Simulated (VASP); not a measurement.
**Sn5H2: single point with PBEsol**

The system is Sn5H2, a slab with vacuum.

```
Sn H
1.0
     9.25116    0.00000    0.00000
     0.00000    4.62558    0.00000
     0.00000    0.00000   20.40769
Sn H
10 4
Direct
  0.50000 0.00000 0.24580
  0.00000 0.00000 0.24580
  0.75000 0.00000 0.32593
  0.25000 0.00000 0.32593
  0.74319 0.50000 0.40664
  0.26088 0.50000 0.40408
  0.99367 0.50000 0.49008
  0.49892 0.50000 0.49336
  0.16133 0.00000 0.51376
  0.44046 0.00000 0.57589
  0.50921 0.30353 0.19621
  0.50921 0.69647 0.19621
  0.99079 0.69647 0.19621
  0.99079 0.30353 0.19621
```

```json
{"Program": "VASP 6.6.1", "Task": "single point", "Functional": "PBEsol", "Potentials or basis": "VASP PAW PBE potentials, release 64 (Sn_d, H)", "Cutoff": "520 eV", "k mesh": "3 × 6 × 1", "Occupations": "gaussian, width 0.05 eV", "Spin": "no spin polarisation", "Dipole correction": "yes", "Further INCAR settings": "ALGO = Normal; EDIFF = 1e-06; NBANDS = 85"}
```

```json
{"Largest force": "0.455 eV/Å", "Band gap on the k mesh": "0.38 eV"}
```

Forces on the atoms (eV/Å):
```
Sn   0.081  0.000  0.134
Sn  -0.133  0.000  0.159
Sn   0.023  0.000  0.028
Sn  -0.024  0.000 -0.454
Sn   0.006  0.000  0.009
Sn   0.024  0.000 -0.013
Sn   0.004  0.000 -0.019
Sn  -0.010  0.000  0.017
Sn  -0.006  0.000  0.219
Sn  -0.010  0.000 -0.127
H   -0.035 -0.034  0.007
H   -0.035  0.034  0.007
H    0.058  0.033  0.017
H    0.058 -0.033  0.017
```

Levels at points of the mesh, in eV from the valence-band top:
```csv
k point,band 69,band 70,band 71,band 72,band 73,band 74,band 75,band 76
"(0.00, 0.00, 0.00)",-0.74,-0.43,-0.26,-0.15,0.44,0.93,1.14,1.41
"(0.00, 0.50, 0.00)",-1.11,-0.67,-0.65,-0.57,0.67,0.67,1.68,1.71
```

Wall time 14 min on 1 thread of Intel(R) Xeon(R) 6975P-C (Granite Rapids), on a shared host, peak memory 0.97 GiB.

Caveat: the PAW data sets were made with another functional, which shifts forces and pressure a little; spin-orbit coupling is left out, which moves the levels of the heavy elements.
